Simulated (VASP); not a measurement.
# BiTe (Fm-3m) in VASP: further runs, part 2 of 2

VASP 6.6.1.

**3. Relaxation of cell and atoms, PBEsol, target pressure -1 GPa, at which the enthalpy is minimised**

This run uses another cell than the first one, of 33.00 Å³/atom.

Input file INCAR:

```
SYSTEM = BiTe
  ALGO = Normal
  EDIFF = 1E-6
  EDIFFG = -0.008
  ENCUT = 600
  GGA = PS
  IBRION = 2
  ISIF = 3
  ISMEAR = 0
  LASPH = .True.
  LCHARG = .False.
  LREAL = .False.
  LWAVE = .False.
  NELM = 100
  NSW = 70
  PREC = Accurate
  PSTRESS = -10.0
  SIGMA = 0.1
```

Input file KPOINTS:

```
k-points
0
Gamma
  12 12 12
  0 0 0
```

Input file POSCAR:

```
BiTe
1.0
    0.0000000000      3.2076092663      3.2076092663
    3.2076092663      0.0000000000      3.2076092663
    3.2076092663      3.2076092663      0.0000000000
Bi Te
1 1
Direct
    0.0000000000      0.0000000000      0.0000000000
    0.5000000000      0.5000000000      0.5000000000
```

Potentials or basis: VASP PAW PBE potentials, release 64 (Bi_d, Te).

Run with:

```sh
cat potpaw_PBE.64/Bi_d/POTCAR potpaw_PBE.64/Te/POTCAR > POTCAR
mpirun -np 1 vasp_std > vasp.out
```

OUTCAR:

```text
SYSTEM = BiTe
   EDIFF = 1E-6
   EDIFFG = -0.008
   ENCUT = 600
   GGA = PS
   IBRION = 2
   ISIF = 3
   ISMEAR = 0
   LASPH = .True.
   LREAL = .False.
   NELM = 100
   NSW = 70
   PREC = Accurate
   PSTRESS = -10.0

 ion  position               nearest neighbor table
   1  0.000  0.000  0.000-   2 3.21   2 3.21   2 3.21   2 3.21   2 3.21   2 3.21
   2  0.500  0.500  0.500-   1 3.21   1 3.21   1 3.21   1 3.21   1 3.21   1 3.21

  LATTYP: Found a face centered cubic cell.
 ALAT       =     6.4152185326

  Lattice vectors:

 A1 = (   0.0000000000,   3.2076092663,   3.2076092663)
 A2 = (   3.2076092663,   0.0000000000,   3.2076092663)
 A3 = (   3.2076092663,   3.2076092663,   0.0000000000)

Analysis of symmetry for initial positions (statically):
=====================================================================
 Subroutine PRICEL returns:
 Original cell was already a primitive cell.

 Routine SETGRP: Setting up the symmetry group for a
 face centered cubic supercell.

 Subroutine GETGRP returns: Found 48 space group operations
 (whereof 48 operations were pure point group operations)
 out of a pool of 48 trial point group operations.

The static configuration has the point symmetry O_h .

Analysis of symmetry for dynamics (positions and initial velocities):
=====================================================================
 Subroutine PRICEL returns:
 Original cell was already a primitive cell.

 Routine SETGRP: Setting up the symmetry group for a
 face centered cubic supercell.

 Subroutine GETGRP returns: Found 48 space group operations
 (whereof 48 operations were pure point group operations)
 out of a pool of 48 trial point group operations.

The dynamic configuration has the point symmetry O_h .

 Subroutine INISYM returns: Found 48 space group operations
 (whereof 48 operations are pure point group operations),
 and found     1 'primitive' translations

----------------------------------------------------------------------------------------

                                     Primitive cell

  volume of cell :      66.0046
[... 131 lines left out ...]

 Free energy of the ion-electron system (eV)
  ---------------------------------------------------
  ext. energy  EPLUGINS =         0.00000000
  ---------------------------------------------------
  free energy    TOTEN  =        -7.99216203 eV

  energy without entropy =       -7.98631219  energy(sigma->0) =       -7.98923711

------------------------ aborting loop because EDIFF is reached ----------------------------------------

  FORCE on cell =-STRESS in cart. coord.  units (eV):
  Direction    XX          YY          ZZ          XY          YZ          ZX
  --------------------------------------------------------------------------------------
  -------------------------------------------------------------------------------------
  Total       -0.2065417     -0.2065417     -0.2065417     -0.0000000      0.0000000      0.0000000
  in kB       -5.0135350     -5.0135350     -5.0135350     -0.0000000      0.0000000      0.0000000
  external PRESSURE =       4.9864650 kB  Pullay stress =     -10.0000000 kB
[... 63 lines left out ...]
--------------------------------------- Ionic step        3  -------------------------------------------

 number of electron      21.0000004 magnetization

 Free energy of the ion-electron system (eV)
  ---------------------------------------------------
  ext. energy  EPLUGINS =         0.00000000
  ---------------------------------------------------
  free energy    TOTEN  =        -7.98916386 eV

  energy without entropy =       -7.98314075  energy(sigma->0) =       -7.98615230

 E-fermi :   6.6641     XC(G=0):  -9.6644

 val. band max:        6.6391524939   @ k =  -0.4167   0.2500   0.0833
 cond. band min:       6.6765536472   @ k =  -0.2500   0.2500   0.0000
 fundamental gap:      0.0374011533
 Fermi energy:         6.6640899741

 k-point     1 :       0.0000    0.0000    0.0000
  band No.  band energies     occupation
      1     -16.3818      2.00000
      2     -16.3818      2.00000
      3     -16.3762      2.00000
      4     -16.3762      2.00000
      5     -16.3762      2.00000
      6      -6.9631      2.00000
      7      -1.4004      2.00000
      8       4.1087      2.00000
      9       4.1087      2.00000
     10       4.1087      2.00000
     11       8.8666      0.00000
     12       8.8666      0.00000
     13       8.8666      0.00000
     14      11.2947      0.00000
[... 377 lines left out ...]
      1     -16.3882      2.00000
      2     -16.3850      2.00000
      3     -16.3732      2.00000
      4     -16.3699      2.00000
      5     -16.3686      2.00000
      6      -4.9296      2.00000
      7      -4.4408      2.00000
      8       2.7773      2.00000
      9       4.1152      2.00000
     10       4.2254      2.00000
     11       6.8835      0.00192
     12       6.8878      0.00156
     13       8.6278      0.00000
     14      12.7822      0.00000

 [... further k-points ...]

------------------------ aborting loop because EDIFF is reached ----------------------------------------

  FORCE on cell =-STRESS in cart. coord.  units (eV):
  Direction    XX          YY          ZZ          XY          YZ          ZX
  --------------------------------------------------------------------------------------
  -------------------------------------------------------------------------------------
  Total       -0.4189853     -0.4189853     -0.4189853      0.0000000      0.0000000      0.0000000
  in kB      -10.0733327    -10.0733327    -10.0733327      0.0000000      0.0000000      0.0000000
  external PRESSURE =      -0.0733327 kB  Pullay stress =     -10.0000000 kB
[... 21 lines left out ...]
  energy  without entropy=       -7.9831407534  energy(sigma->0) =       -7.98615230

  enthalpy is  TOTEN    =        -8.4050989522 eV   P V=       -0.4159350958

 reached required accuracy - stopping structural energy minimisation
```

OSZICAR:

```text
N       E                     dE             d eps       ncg     rms          rms(c)
DAV:   1     0.162355538367E+03    0.16236E+03   -0.10945E+04  2016   0.161E+03
DAV:   2     0.400933888639E+01   -0.15835E+03   -0.15626E+03  2100   0.382E+02
[... 21 lines left out ...]
DAV:   1    -0.799450086892E+01   -0.78017E-02   -0.15189E-01  2454   0.626E+00    0.402E-01
DAV:   2    -0.799005168452E+01    0.44492E-02   -0.82928E-03  2448   0.155E+00    0.168E-01
DAV:   3    -0.798914514923E+01    0.90654E-03   -0.35549E-03  2498   0.914E-01    0.257E-02
DAV:   4    -0.798915614740E+01   -0.10998E-04   -0.85353E-05  2034   0.846E-02    0.380E-02
DAV:   5    -0.798916355514E+01   -0.74077E-05   -0.23992E-05  2798   0.633E-02    0.115E-02
DAV:   6    -0.798916385636E+01   -0.30122E-06   -0.68860E-06  2118   0.422E-02
   3 F= -.84050990E+01 E0= -.84020874E+01  d E =-.968630E-03
```

CONTCAR:

```text
BiTe
   1.00000000000000
    -0.0000000000000000    3.2178716521708997    3.2178716521708997
     3.2178716521708997    0.0000000000000000    3.2178716521708997
     3.2178716521708997    3.2178716521708997    0.0000000000000000
  Bi              Te
     1     1
Direct
     0.0000000000000000    0.0000000000000000    0.0000000000000000
     0.5000000000000000    0.5000000000000000    0.5000000000000000

  0.00000000E+00  0.00000000E+00  0.00000000E+00
  0.00000000E+00  0.00000000E+00  0.00000000E+00
```

Run time: 66 s. Hardware: 1 thread of Intel Xeon 6975P-C (Granite Rapids), shared host; peak memory 0.27 GiB.

What came out:

```yaml
Free_energy: -7.9892 eV
Relaxed_volume: 33.32 Å³/atom
Relaxed_cell: a = 4.551 Å, b = 4.551 Å, c = 4.551 Å, α = 60.00°, β = 60.00°, γ = 60.00°
Space_group_after_relaxing_to_0.1_Å: Fm-3m (No. 225)
Energy_change_on_relaxing_the_run_minimises_the_enthalpy: +1.5 meV/atom
Ionic_steps: 3
Pressure_after_relaxing: -1.0 GPa
Band_gap_on_the_k_mesh: zero (an odd number of electrons rules out a gap without spin polarisation)
```

The path:
```tsv
step	energy change (eV)	largest force (eV/Å)	pressure (GPa)	volume (Å³)
1	0.0000	0.0000	-0.50	66.00
2	0.0055	0.0000	-1.26	66.99
3	0.0030	0.0000	-1.01	66.64
```

Final structure:
```
Bi Te
1.0
     0.00000    3.21787    3.21787
     3.21787    0.00000    3.21787
     3.21787    3.21787    0.00000
Bi Te
1 1
Direct
  0.00000 0.00000 0.00000
  0.50000 0.50000 0.50000
```

Caveat: the cell is relaxed towards a set pressure, so the run minimises the enthalpy, not the energy; the PAW data sets were made with another functional, which shifts forces and pressure a little; spin-orbit coupling is left out, which moves the levels of the heavy elements; an odd number of electrons without spin polarisation forces a metal; a magnetic or distorted state may lie lower.

The gap in the log of VASP goes by the Fermi energy; the results here count the filled bands.